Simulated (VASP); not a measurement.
# ZrS2 (P-3m1) in VASP: single point with HSE06

Aim: the single point of ZrS2 with HSE06.

Everything below comes from runs of VASP 6.6.1. Logs are shortened: lines on timing, memory, paths and dates and some standing lists are left out, and cuts for length are marked.

### 1 The cell of the first run

It takes space group P-3m1 (No. 164, trigonal). The conventional cell has a = 3.638 Å, b = 3.638 Å, c = 5.798 Å, α = 90.00°, β = 90.00°, γ = 120.00°. Within 3.4 Å of Zr (site symmetry -3m) lie 6 S at 2.56 Å. S (site symmetry 3m) has 3 Zr at 2.56 Å within 3.4 Å.

### 2 Single point, HSE06 (strain -1.0%)

POSCAR

```
ZrS2
1.0
    3.6376550943      0.0000000000      0.0000000000
   -1.8188275471      3.1503017219      0.0000000000
    0.0000000000      0.0000000000      5.7982877088
Zr S
1 2
Direct
    0.0000000000      0.0000000000      0.0000000000
    0.3333333333      0.6666666667      0.2512170082
    0.6666666667      0.3333333333      0.7487829918
```

INCAR.step1

```
PREC     = Accurate       # precision mode
ENCUT    = 400            # plane-wave cutoff, eV
EDIFF    = 1E-5           # SCF threshold, eV
ISMEAR   = 0              # smearing method
SIGMA    = 0.01           # smearing width, eV
LREAL    = False          # projectors in reciprocal space
LASPH    = True           # aspherical terms in the spheres
NELM     = 120            # most SCF steps
ALGO     = Normal         # electronic algorithm
ISIF     = 2              # what is computed and relaxed
LWAVE    = True           # write WAVECAR
LCHARG   = False          # write CHGCAR
GGA      = PE             # functional
NBANDS   = 19             # bands
GGA_COMPAT= False
```

INCAR.step2

```
PREC     = Accurate       # precision mode
ENCUT    = 400            # plane-wave cutoff, eV
EDIFF    = 1E-6           # SCF threshold, eV
ISMEAR   = 0              # smearing method
SIGMA    = 0.01           # smearing width, eV
LREAL    = False          # projectors in reciprocal space
LASPH    = True           # aspherical terms in the spheres
NELM     = 120            # most SCF steps
ALGO     = Normal         # electronic algorithm
ISIF     = 2              # what is computed and relaxed
LWAVE    = False          # write WAVECAR
LCHARG   = False          # write CHGCAR
GGA      = PE             # functional
LHFCALC  = True           # exact exchange
HFSCREEN = 0.2079         # screening, 1/A
PRECFOCK = Normal       
ISTART   = 1            
NBANDS   = 19             # bands
GGA_COMPAT= False
```

KPOINTS

```
Automatic mesh
0
Gamma
  6 6 4
```

Potentials or basis: VASP PAW PBE potentials, release 64 (Zr_sv, S).

Run with:

```sh
> cat potpaw_PBE.64/Zr_sv/POTCAR potpaw_PBE.64/S/POTCAR > POTCAR
> cp INCAR.step1 INCAR
> mpirun -np 1 vasp_std > vasp.out
> cp INCAR.step2 INCAR
> mpirun -np 1 vasp_std > vasp.out
```

OUTCAR:

```text
PREC = Accurate
   ENCUT = 400
   EDIFF = 1E-6
   ISMEAR = 0
   LREAL = False
   LASPH = True
   NELM = 120
   ISIF = 2
   GGA = PE
   LHFCALC = True
   HFSCREEN = 0.2079
   PRECFOCK = Normal
   ISTART = 1

 ion  position               nearest neighbor table
   1  0.000  0.000  0.000-   2 2.56   3 2.56   3 2.56   2 2.56   3 2.56   2 2.56
   2  0.333  0.667  0.251-   1 2.56   1 2.56   1 2.56
   3  0.667  0.333  0.749-   1 2.56   1 2.56   1 2.56

  LATTYP: Found a hexagonal cell.
 ALAT       =     3.6376550943
 C/A-ratio  =     1.5939630225

  Lattice vectors:

 A1 = (   3.6376550943,   0.0000000000,   0.0000000000)
 A2 = (  -1.8188275471,   3.1503017219,   0.0000000000)
 A3 = (   0.0000000000,   0.0000000000,   5.7982877088)

Analysis of symmetry for initial positions (statically):
=====================================================================
 Subroutine PRICEL returns:
 Original cell was already a primitive cell.

 Routine SETGRP: Setting up the symmetry group for a
 hexagonal supercell.

 Subroutine GETGRP returns: Found 12 space group operations
 (whereof 12 operations were pure point group operations)
 out of a pool of 24 trial point group operations.

The static configuration has the point symmetry D_3d.

Analysis of symmetry for dynamics (positions and initial velocities):
=====================================================================
 Subroutine PRICEL returns:
 Original cell was already a primitive cell.

 Routine SETGRP: Setting up the symmetry group for a
 hexagonal supercell.

 Subroutine GETGRP returns: Found 12 space group operations
 (whereof 12 operations were pure point group operations)
 out of a pool of 24 trial point group operations.

The dynamic configuration has the point symmetry D_3d.

 Subroutine INISYM returns: Found 12 space group operations
 (whereof 12 operations are pure point group operations),
 and found     1 'primitive' translations

----------------------------------------------------------------------------------------

                                     Primitive cell

  volume of cell :      66.4467

  direct lattice vectors                    reciprocal lattice vectors
     3.637655094  0.000000000  0.000000000     0.274902368  0.158714956  0.000000000
    -1.818827547  3.150301722  0.000000000     0.000000000  0.317429913  0.000000000
     0.000000000  0.000000000  5.798287709     0.000000000  0.000000000  0.172464709

  length of vectors
     3.637655094  3.637655094  5.798287709     0.317429913  0.317429913  0.172464709

  position of ions in fractional coordinates (direct lattice)
     0.000000000  0.000000000  0.000000000
     0.333333333  0.666666667  0.251217008
     0.666666667  0.333333333  0.748782992

  ion indices of the primitive-cell ions
   primitive index   ion index
                 1           1
                 2           2
                 3           3

----------------------------------------------------------------------------------------

 KPOINTS: Automatic mesh

Automatic generation of k-mesh.
 Grid dimensions read from file:
 generate k-points for:    6    6    4

 Generating k-lattice:

  Cartesian coordinates                     Fractional coordinates (reciprocal lattice)
     0.045817061  0.026452493  0.000000000     0.166666667  0.000000000  0.000000000
     0.000000000  0.052904985  0.000000000     0.000000000  0.166666667  0.000000000
     0.000000000  0.000000000  0.043116177     0.000000000  0.000000000  0.250000000

  Length of vectors
     0.052904985  0.052904985  0.043116177

  Shift w.r.t. Gamma in fractional coordinates (k-lattice)
     0.000000000  0.000000000  0.000000000

 Subroutine IBZKPT returns following result:
 ===========================================

 Found     24 irreducible k-points:

 Following reciprocal coordinates:
            Coordinates               Weight
  0.000000  0.000000  0.000000      1.000000
  0.166667 -0.000000  0.000000      6.000000
  0.333333  0.000000  0.000000      6.000000
  0.500000 -0.000000  0.000000      3.000000
  0.166667  0.166667  0.000000      6.000000
  0.333333  0.166667  0.000000     12.000000
[... 16 lines left out ...]
  0.333333  0.166667  0.500000     12.000000
  0.333333  0.333333  0.500000      2.000000
   k-points           NKPTS =     24   k-points in BZ     NKDIM =    144   number of bands    NBANDS=     19
   number of dos      NEDOS =    301   number of ions     NIONS =      3
   total plane-waves  NPLWV =  23040
   dimension x,y,z NGX =    24 NGY =   24 NGZ =   40
   dimension x,y,z NGXF=    48 NGYF=   48 NGZF=   80
   ions per type =               1   2
   NGX,Y,Z   is equivalent  to a cutoff of  10.97, 10.97, 11.47 a.u.
   NGXF,Y,Z  is equivalent  to a cutoff of  21.94, 21.94, 22.94 a.u.
 SYSTEM =  unknown system
   PREC   = accura    normal or accurate (medium, high low for compatibility)
   ISTART =      1    job   : 0-new  1-cont  2-samecut
   ICHARG =      0    charge: 1-file 2-atom 10-const
   ISPIN  =      1    spin polarized calculation?
   LNONCOLLINEAR =      F non collinear calculations
   LSORBIT =      F    spin-orbit coupling
   LASPH  =      T    aspherical Exc in radial PAW
   ENCUT  =  400.0 eV  29.40 Ry    5.42 a.u.   5.93  5.93  9.46*2*pi/ulx,y,z
   NELM   =    120;   NELMIN=  2; NELMDL=  0     # of ELM steps
   EDIFF  = 0.1E-05   stopping-criterion for ELM
   LREAL  =      F    real-space projection
   EDIFFG = 0.1E-04   stopping-criterion for IOM
   NSW    =      0    number of steps for IOM
   IBRION =     -1    ionic relax: 0-MD 1-quasi-New 2-CG
   NFREE  =      0    steps in history (QN), initial steepest desc. (CG)
   ISIF   =      2    stress and relaxation
   ISYM   =      3    0-nonsym 1-usesym 2-fastsym
   POTIM  = 0.5000    time-step for ionic-motion
   TEBEG  =    0.0;   TEEND  =   0.0 temperature during run
   PSTRESS=    0.0 pullay stress
   NELECT =      24.0000    total number of electrons
   NUPDOWN=      -1.0000    fix difference up-down
   EMIN   =  10.00;   EMAX   =-10.00  energy-range for DOS
   EFERMI =   0.00;   METHOD = LEGACY
   ISMEAR =     0;   SIGMA  =   0.01  broadening in eV -4-tet -1-fermi 0-gaus
   EFERMI_NEDOS =   21; number of points for ismear=-14 and -15
   IALGO  =     38    algorithm
   IMIX   =      1    mixing-type and parameters
     AMIX     =   0.40;   BMIX     =  1.00
     AMIX_MAG =   1.60;   BMIX_MAG =  1.00
  volume/ion in A,a.u.               =      22.15       149.47
  Fermi-wavevector in a.u.,A,eV,Ry     =   1.165881  2.203195 18.494096  1.359278
  Thomas-Fermi vector in A             =   2.302401
   LORBIT       =      0    0 simple, 1 ext, 2 COOP (PROOUT), +10 PAW based schemes
   GGA     = PE    functional components
   LHFCALC =     T    Hartree Fock is set to
   PRECFOCK=normal    Normal, Fast or Accurate (Low or Medium for compatibility)
   ENCUT4O =  -1.0   cutoff for four orbital integrals eV
   NKREDX  =     1    reduce k-point grid by
   NKREDY  =     1    reduce k-point grid by
   NKREDZ  =     1    reduce k-point grid by
   AEXX    =    0.2500 exact exchange contribution
   HFSCREEN=    0.2079 screening length (either q_TF or 0.3 A-1)
   HFSCREENC=   0.2079 screening length for correlation (either q_TF or 0.3 A-1)
   ENCUTFOCK=  -1.0 apply spherical cutoff to Coloumb kernel
   IVDW    =     0    specifies the selected vdW correction
   LEPSILON=     F    determine dielectric tensor
   LRPA    =     F    only Hartree local field effects (RPA)
 non-spin polarized calculation
 Gauss-broadening in eV      SIGMA  =   0.01
  energy-cutoff  :      400.00
  volume of cell :       66.45
 maximum number of plane-waves:      1224
  NGX = 18; NGY = 18; NGZ = 30

 number of electron      24.0000005 magnetization

 Free energy of the ion-electron system (eV)
  ---------------------------------------------------
  ext. energy  EPLUGINS =         0.00000000
  ---------------------------------------------------
  free energy    TOTEN  =       -25.39764802 eV

  energy without entropy =      -25.39764802  energy(sigma->0) =      -25.39764802

 E-fermi :   4.7012     XC(G=0):  -8.0742

 val. band max:        4.5127237513   @ k =   0.0000   0.0000   0.0000
 cond. band min:       6.0442310729   @ k =   0.5000  -0.0000   0.5000
 fundamental gap:      1.5315073217
 Fermi energy:         4.7011638469

 k-point     1 :       0.0000    0.0000    0.0000
  band No.  band energies     occupation
      1     -47.9531      2.00000
      2     -24.6417      2.00000
      3     -24.4471      2.00000
      4     -24.4471      2.00000
      5      -9.7727      2.00000
      6      -8.0228      2.00000
[... 11 lines left out ...]
     18      11.0862      0.00000
     19      11.4275      0.00000

 k-point     2 :       0.1667   -0.0000    0.0000
  band No.  band energies     occupation
      1     -47.9470      2.00000
      2     -24.6233      2.00000
      3     -24.5333      2.00000
      4     -24.4656      2.00000
      5      -9.4544      2.00000
      6      -8.1049      2.00000
[... 11 lines left out ...]
     18      12.4782      0.00000
     19      12.9913      0.00000

 k-point     3 :       0.3333    0.0000    0.0000
  band No.  band energies     occupation
      1     -47.9347      2.00000
      2     -24.7022      2.00000
      3     -24.5853      2.00000
      4     -24.5022      2.00000
      5      -8.7876      2.00000
      6      -8.2201      2.00000
[... 11 lines left out ...]
     18      13.0931      0.00000
     19      13.7887      0.00000

 k-point     4 :       0.5000   -0.0000    0.0000
  band No.  band energies     occupation
      1     -47.9286      2.00000
      2     -24.7840      2.00000
      3     -24.5667      2.00000
      4     -24.5203      2.00000
      5      -8.5756      2.00000
      6      -8.0933      2.00000
[... 11 lines left out ...]
     18      12.1062      0.00000
     19      13.7925      0.00000

 k-point     5 :       0.1667    0.1667    0.0000
  band No.  band energies     occupation
      1     -47.9378      2.00000
      2     -24.6437      2.00000
      3     -24.5959      2.00000
      4     -24.5096      2.00000
      5      -8.9398      2.00000
      6      -8.2184      2.00000
[... 11 lines left out ...]
     18      14.0254      0.00000
     19      14.4463      0.00000
[... 334 lines left out ...]
      2     -24.7837      2.00000
      3     -24.5668      2.00000
      4     -24.5205      2.00000
      5      -8.6983      2.00000
      6      -7.9326      2.00000
[... 11 lines left out ...]
     18      12.1097      0.00000
     19      12.9164      0.00000

 k-point    22 :       0.1667    0.1667    0.5000
  band No.  band energies     occupation
      1     -47.9378      2.00000
      2     -24.6435      2.00000
      3     -24.5963      2.00000
      4     -24.5096      2.00000
      5      -8.6439      2.00000
      6      -8.5423      2.00000
[... 11 lines left out ...]
     18      13.9709      0.00000
     19      14.0692      0.00000

 k-point    23 :       0.3333    0.1667    0.5000
  band No.  band energies     occupation
      1     -47.9286      2.00000
      2     -24.7398      2.00000
      3     -24.5709      2.00000
      4     -24.5625      2.00000
      5      -8.5448      2.00000
      6      -8.1155      2.00000
[... 11 lines left out ...]
     18      12.5783      0.00000
     19      13.6435      0.00000

 k-point    24 :       0.3333    0.3333    0.5000
  band No.  band energies     occupation
      1     -47.9255      2.00000
      2     -24.6786      2.00000
      3     -24.6786      2.00000
      4     -24.5587      2.00000
      5      -8.2505      2.00000
      6      -8.2505      2.00000
[... 11 lines left out ...]
     18      13.7083      0.00000
     19      14.2934      0.00000

------------------------ aborting loop because EDIFF is reached ----------------------------------------

  FORCE on cell =-STRESS in cart. coord.  units (eV):
  Direction    XX          YY          ZZ          XY          YZ          ZX
  --------------------------------------------------------------------------------------
  -------------------------------------------------------------------------------------
  Total        0.6700663      0.6700663      0.4140537      0.0000000      0.0000000     -0.0000000
  in kB       16.1567832     16.1567832      9.9837537      0.0000000      0.0000000     -0.0000000
  external PRESSURE =      14.0991067 kB  Pullay stress =       0.0000000 kB

 VOLUME and BASIS-vectors are now :
 -----------------------------------------------------------------------------
  energy-cutoff  :      400.00
  volume of cell :       66.45
      direct lattice vectors                 reciprocal lattice vectors
     3.637655094  0.000000000  0.000000000     0.274902368  0.158714956  0.000000000
    -1.818827547  3.150301722  0.000000000     0.000000000  0.317429913  0.000000000
     0.000000000  0.000000000  5.798287709     0.000000000  0.000000000  0.172464709

 POSITION                                       TOTAL-FORCE (eV/Angst)
 -----------------------------------------------------------------------------------
      0.00000      0.00000      0.00000        -0.000000      0.000000      0.000000
     -0.00000      2.10020      1.45663         0.000000      0.000000     -0.188497
      1.81883      1.05010      4.34166        -0.000000     -0.000000      0.188497
 -----------------------------------------------------------------------------------
    total drift:                               -0.000000      0.000000     -0.000001

  FREE ENERGIE OF THE ION-ELECTRON SYSTEM (eV)
  ---------------------------------------------------
  free  energy   TOTEN  =       -25.3976480199 eV

  energy  without entropy=      -25.3976480199  energy(sigma->0) =      -25.39764802
```

Run time: 1.5 h. Hardware: 1 thread of Intel Xeon 8259CL, shared host; peak memory 0.28 GiB.

Results:

| Property | Result |
| --- | --- |
| Free energy | -25.3976 eV |
| Pressure | 1.4 GPa |
| Largest force | 0.188 eV/Å |
| Band gap on the k mesh | 1.53 eV (least direct gap 2.37 eV) |

Forces in eV/Å, atoms in the order of the input:
```
Zr   0.000  0.000  0.000
S    0.000  0.000 -0.188
S    0.000  0.000  0.188
```

Levels at points of the mesh, in eV from the valence-band top:
```tsv
k point	band 9	band 10	band 11	band 12	band 13	band 14	band 15	band 16
(0.00, 0.00, 0.00)	-3.22	-0.18	-0.18	0.00	2.37	2.37	3.18	5.76
(0.50, 0.00, 0.00)	-2.89	-2.87	-2.27	-1.53	1.72	4.35	4.71	6.82
(0.00, 0.00, 0.50)	-3.16	-2.17	-0.37	-0.37	2.32	2.32	3.59	6.27
(0.50, 0.00, 0.50)	-3.09	-2.70	-1.17	-0.96	1.53	4.33	4.71	6.17
```

Caveat: the cell differs from its parent crystal (strain -1.0%); the PAW data sets were made with another functional, which shifts forces and pressure a little; this functional lacks dispersion, which binds layers or chains, so the pressure and a relaxed spacing across them are unreliable.
